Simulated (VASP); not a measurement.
Here is a VASP 6.6.1 calculation.

The input INCAR:

```
SYSTEM = MnBe12
  PREC = Accurate
  ENCUT = 520
  EDIFF = 1E-6
  ISMEAR = 0
  SIGMA = 0.1
  LREAL = .FALSE.
  LASPH = .TRUE.
  NELM = 150
  ALGO = Fast
  ISIF = 2
  LWAVE = .FALSE.
  LCHARG = .TRUE.
  ISPIN = 2
  MAGMOM = 0 0 0 0 0 0 0 0 0 0 0 0 4
  LORBIT = 11
  LMAXMIX = 4
  GGA = PE
  LELF = .TRUE.
  LVHAR = .TRUE.
  NBANDS = 34
```

The input KPOINTS:

```
regular mesh
0
G
  6 6 6
  0 0 0
```

File POSCAR:

```
MnBe12
1.0
   -3.6086282700      3.6086282700      2.0624334800
    3.6086282700     -3.6086282700      2.0624334800
    3.6086282700      3.6086282700     -2.0624334800
Be Mn
12 1
Direct
    0.0000000000      0.0000000000      0.5000000000
    0.5000000000      0.5000000000      0.5000000000
    0.0000000000      0.5000000000      0.0000000000
    0.5000000000      0.0000000000      0.0000000000
    0.3482562600      0.0000000000      0.3482562600
    0.6517437700      0.0000000000      0.6517437700
    0.0000000000      0.6517437700      0.6517437700
    0.0000000000      0.3482562600      0.3482562600
    0.2854109400      0.5000000000      0.7854109400
    0.7145890600      0.5000000000      0.2145890700
    0.5000000000      0.7145890600      0.2145890700
    0.5000000000      0.2854109400      0.7854109400
    0.0000000000      0.0000000000      0.0000000000
```

Potentials or basis: VASP PAW PBE potentials, release 64 (Be, Mn_pv).

Command:

```console
$ cat potpaw_PBE.64/Be/POTCAR potpaw_PBE.64/Mn_pv/POTCAR > POTCAR
$ mpirun -np 1 vasp_std > vasp.out
```

Task: Predict the net moment.

Result: 1.60 μB per cell.

Task: Predict the pressure.

Result: -1.7 GPa.

Task: What does it give for the site moments?

Result: Be -0.03, -0.04 (each value once); Mn +2.04 μB.

Task: Estimate the largest force.

Result: 0.207 eV/Å.

Stress tensor (GPa, compression positive):
```
-1.94  0.00  0.00
 0.00 -1.94  0.00
 0.00  0.00 -1.28
```

Timing: the PBE single point behind this (13 atoms in its input) took 8.6 min (wall time) on one MPI rank of Intel Xeon Platinum 8488C (Sapphire Rapids). The host was shared with other jobs, which can slow a run.
